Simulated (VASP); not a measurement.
# H4C2SO2 in VASP: a series of runs, part 2 of 2

VASP 6.6.1.

**3. Single point, r2SCAN**

POSCAR reads:

```
H4C2SO2
1.0
    7.4959980000      0.0000000000      0.0000000000
    0.0000000000      7.4959980000      0.0000000000
    0.0000000000      0.0000000000      7.4959980000
C H S O
6 12 3 6
Direct
    0.6962915412      0.6961047748      0.7208246320
    0.7029617671      0.7586181320      0.8870333210
    0.6989329506      0.2620331542      0.6250268477
    0.7547494009      0.1193170009      0.5402616169
    0.2225320764      0.2433565217      0.4217717241
    0.1320838133      0.2633938803      0.2673960158
    0.6071239613      0.5799894824      0.6895679535
    0.7941304147      0.7416890986      0.6269211918
    0.6083379425      0.7102990156      0.9832579998
    0.7911554939      0.8651950014      0.9300829589
    0.7956112048      0.3491863258      0.6805097867
    0.5642744302      0.2982524809      0.6171826620
    0.8899682204      0.0574706663      0.5338848810
    0.6606591944      0.0449039608      0.4628736560
    0.3302829056      0.3343517434      0.4483992658
    0.2226254596      0.1279616137      0.5112728152
    0.1682497781      0.3712514331      0.1820571457
    0.0170490974      0.1771478594      0.2227188428
    0.1559232006      0.9283487002      0.9126870098
    0.2648613300      0.7713315825      0.3482524942
    0.5612861690      0.2166355968      0.0057897561
    0.0949573359      1.1048161966      0.8832312922
    0.1921025059      0.8229457905      0.7573374486
    0.0781750475      0.8102723613      0.3516142881
    0.3504003069      0.6802563181      0.2002802028
    0.4147279655      0.3292556908     -0.0520277620
    0.5148480563      0.0385939271      0.0529349127
```

INCAR.step1 reads:

```
SYSTEM = H4C2SO2
  ALGO = Normal
  EDIFF = 1E-5
  ENCUT = 580
  GGA = PE
  GGA_COMPAT = .False.
  ISMEAR = -1
  LASPH = .True.
  LCHARG = .False.
  LREAL = .False.
  LWAVE = .True.
  NBANDS = 64
  NELM = 120
  PREC = Accurate
  SIGMA = 0.05
```

INCAR.step2 reads:

```
SYSTEM = H4C2SO2
  ALGO = Normal
  EDIFF = 1E-6
  ENCUT = 580
  GGA_COMPAT = .False.
  ISIF = 2
  ISMEAR = -1
  ISTART = 1
  LASPH = .True.
  LCHARG = .False.
  LMIXTAU = .True.
  LREAL = .False.
  LWAVE = .False.
  METAGGA = R2SCAN
  NBANDS = 64
  NELM = 120
  PREC = Accurate
  SIGMA = 0.05
```

KPOINTS reads:

```
k-points
0
Gamma
  1 1 1
  0 0 0
```

Potentials or basis: VASP PAW PBE potentials, release 64 (C, H, S, O).

Launch:

```
$ cat potpaw_PBE.64/C/POTCAR potpaw_PBE.64/H/POTCAR potpaw_PBE.64/S/POTCAR potpaw_PBE.64/O/POTCAR > POTCAR
$ cp INCAR.step1 INCAR
$ mpirun -np 1 vasp_gam > vasp.out
$ cp INCAR.step2 INCAR
$ mpirun -np 1 vasp_gam > vasp.out
```

OUTCAR:

```text
SYSTEM = H4C2SO2
   EDIFF = 1E-6
   ENCUT = 580
   ISIF = 2
   ISMEAR = -1
   ISTART = 1
   LASPH = .True.
   LREAL = .False.
   METAGGA = R2SCAN
   NELM = 120
   PREC = Accurate

 ion  position               nearest neighbor table
   1  0.696  0.696  0.721-   8 1.07   7 1.12   2 1.33
   2  0.703  0.759  0.887-   9 1.07  10 1.09   1 1.33
   3  0.699  0.262  0.625-  12 1.05  11 1.06   4 1.31
   4  0.755  0.119  0.540-  14 1.07  13 1.12   3 1.31
   5  0.223  0.243  0.422-  15 1.08  16 1.09   6 1.35
   6  0.132  0.263  0.267-  17 1.07  18 1.13   5 1.35
   7  0.607  0.580  0.690-   1 1.12
   8  0.794  0.742  0.627-   1 1.07
   9  0.608  0.710  0.983-   2 1.07
  10  0.791  0.865  0.930-   2 1.09
  11  0.796  0.349  0.681-   3 1.06
  12  0.564  0.298  0.617-   3 1.05
  13  0.890  0.057  0.534-   4 1.12
  14  0.661  0.045  0.463-   4 1.07
  15  0.330  0.334  0.448-   5 1.08
  16  0.223  0.128  0.511-   5 1.09
  17  0.168  0.371  0.182-   6 1.07
  18  0.017  0.177  0.223-   6 1.13
  19  0.156  0.928  0.913-  22 1.42  23 1.43
  20  0.265  0.771  0.348-  24 1.43  25 1.45
  21  0.561  0.217  0.006-  27 1.42  26 1.45
[... 222 lines left out ...]

 k-point     1 :       0.0000    0.0000    0.0000
  band No.  band energies     occupation
      1     -26.5651      2.00000
      2     -26.4918      2.00000
      3     -26.4480      2.00000
      4     -24.1024      2.00000
      5     -23.9278      2.00000
      6     -23.8692      2.00000
[... 49 lines left out ...]
     56       4.9498      0.00000
     57       5.2553      0.00000
 [bands above 57 left out]

------------------------ aborting loop because EDIFF is reached ----------------------------------------

  FORCE on cell =-STRESS in cart. coord.  units (eV):
  Direction    XX          YY          ZZ          XY          YZ          ZX
  --------------------------------------------------------------------------------------
  -------------------------------------------------------------------------------------
  Total       -1.0739893      4.1030547     -0.0401764      0.6224416      0.2668781     -0.9758922
  in kB       -4.0852829     15.6073621     -0.1528247      2.3676679      1.0151614     -3.7121376
  external PRESSURE =       3.7897515 kB  Pullay stress =       0.0000000 kB

 VOLUME and BASIS-vectors are now :
 -----------------------------------------------------------------------------
  energy-cutoff  :      580.00
  volume of cell :      421.20
      direct lattice vectors                 reciprocal lattice vectors
     7.495998000  0.000000000  0.000000000     0.133404518  0.000000000  0.000000000
     0.000000000  7.495998000  0.000000000     0.000000000  0.133404518  0.000000000
     0.000000000  0.000000000  7.495998000     0.000000000  0.000000000  0.133404518

 POSITION                                       TOTAL-FORCE (eV/Angst)
 -----------------------------------------------------------------------------------
      5.21940      5.21800      5.40330        -0.231653     -0.928728      0.768842
      5.26940      5.68660      6.64920        -0.370380     -0.199286     -0.455477
      5.23920      1.96420      4.68520         1.392485     -0.089295     -0.226261
      5.65760      0.89440      4.04980         0.804198     -1.727630     -0.756531
      1.66810      1.82420      3.16160         0.021086     -0.574114     -1.185303
      0.99010      1.97440      2.00440        -0.674082     -1.188527      1.231145
[... 19 lines left out ...]
      3.10880      2.46810      7.10600         1.032269     -0.308636      0.202515
      3.85930      0.28930      0.39680        -0.140658     -0.868538      0.375143
 -----------------------------------------------------------------------------------
    total drift:                                0.000917     -0.000079      0.000142

  FREE ENERGIE OF THE ION-ELECTRON SYSTEM (eV)
  ---------------------------------------------------
  free  energy   TOTEN  =      -169.2278327414 eV

  energy  without entropy=     -169.2278327413  energy(sigma->0) =     -169.22783274
```

OSZICAR.step1:

```text
N       E                     dE             d eps       ncg     rms          rms(c)
DAV:   1     0.824553586968E+03    0.82455E+03   -0.48411E+04   128   0.137E+03
DAV:   2    -0.622570048391E+02   -0.88681E+03   -0.84038E+03   168   0.297E+02
DAV:   3    -0.164341286665E+03   -0.10208E+03   -0.10128E+03   152   0.111E+02
DAV:   4    -0.166769332972E+03   -0.24280E+01   -0.24196E+01   168   0.192E+01
DAV:   5    -0.166823686037E+03   -0.54353E-01   -0.54307E-01   152   0.280E+00    0.671E+01
DAV:   6    -0.148708160763E+03    0.18116E+02   -0.50567E+01   152   0.275E+01    0.396E+01
DAV:   7    -0.146812808246E+03    0.18954E+01   -0.10225E+01   176   0.146E+01    0.114E+01
DAV:   8    -0.146622805325E+03    0.19000E+00   -0.14039E+00   160   0.478E+00    0.271E+00
DAV:   9    -0.146562643696E+03    0.60162E-01   -0.26384E-01   144   0.215E+00    0.106E+00
DAV:  10    -0.146559960546E+03    0.26832E-02   -0.40327E-02   152   0.894E-01    0.607E-01
DAV:  11    -0.146558475645E+03    0.14849E-02   -0.15558E-02   160   0.562E-01    0.305E-01
DAV:  12    -0.146558078314E+03    0.39733E-03   -0.31021E-03   144   0.272E-01    0.122E-01
DAV:  13    -0.146558044278E+03    0.34037E-04   -0.48289E-04   168   0.104E-01    0.745E-02
DAV:  14    -0.146558014495E+03    0.29782E-04   -0.13962E-04   144   0.564E-02    0.362E-02
DAV:  15    -0.146557991852E+03    0.22644E-04   -0.68424E-05   160   0.429E-02    0.201E-02
DAV:  16    -0.146557986987E+03    0.48650E-05   -0.12590E-05   112   0.212E-02
   1 F= -.14655799E+03 E0= -.14655799E+03  d E =-.521752E-09
```

Wall time 4.6 min (1 thread of Intel Xeon (Emerald Rapids), shared host); peak memory 0.55 GiB.

Results:

* Free energy: -169.2278 eV
* Pressure: 0.4 GPa
* Largest force: 2.050 eV/Å

Forces on the atoms (eV/Å):
```
C   -0.232 -0.929  0.769
C   -0.370 -0.199 -0.455
C    1.392 -0.089 -0.226
C    0.804 -1.728 -0.757
C    0.021 -0.574 -1.185
C   -0.674 -1.189  1.231
H    0.603  1.274  0.036
H    0.080 -0.012 -0.680
H   -0.074 -0.064  0.429
H    0.003 -0.104 -0.131
H    0.307  0.592  0.800
H   -1.248  0.567  0.003
H   -0.659  0.968  0.312
H   -0.535 -0.537 -0.190
H    0.250  0.380  0.098
H   -0.671  0.327 -0.099
H   -0.124  0.559 -0.443
H    1.210  0.612  0.493
S    0.234 -0.846 -0.026
S    1.246 -0.149  0.170
S   -0.809  1.494 -0.470
O   -0.501  0.981 -0.129
O    0.117 -0.211 -0.067
O   -0.295 -0.230 -0.583
O   -0.967  0.287  0.522
O    1.032 -0.309  0.203
O   -0.141 -0.869  0.375
```

Levels at points of the mesh, in eV from the Fermi level:
| k point | band 41 | band 42 | band 43 | band 44 | band 45 | band 46 | band 47 | band 48 | band 49 | band 50 |
| --- | --- | --- | --- | --- | --- | --- | --- | --- | --- | --- |
| (0.00, 0.00, 0.00) | -2.67 | -2.27 | -1.79 | -1.37 | -1.23 | 1.27 | 1.37 | 1.58 | 4.35 | 4.58 |

Caveat: the k points lie up to 0.84 Å⁻¹ apart, too coarse for converged energies, forces and pressures; the atoms stand as in a frame of molecular dynamics; the PAW data sets were made with another functional, which shifts forces and pressure a little.
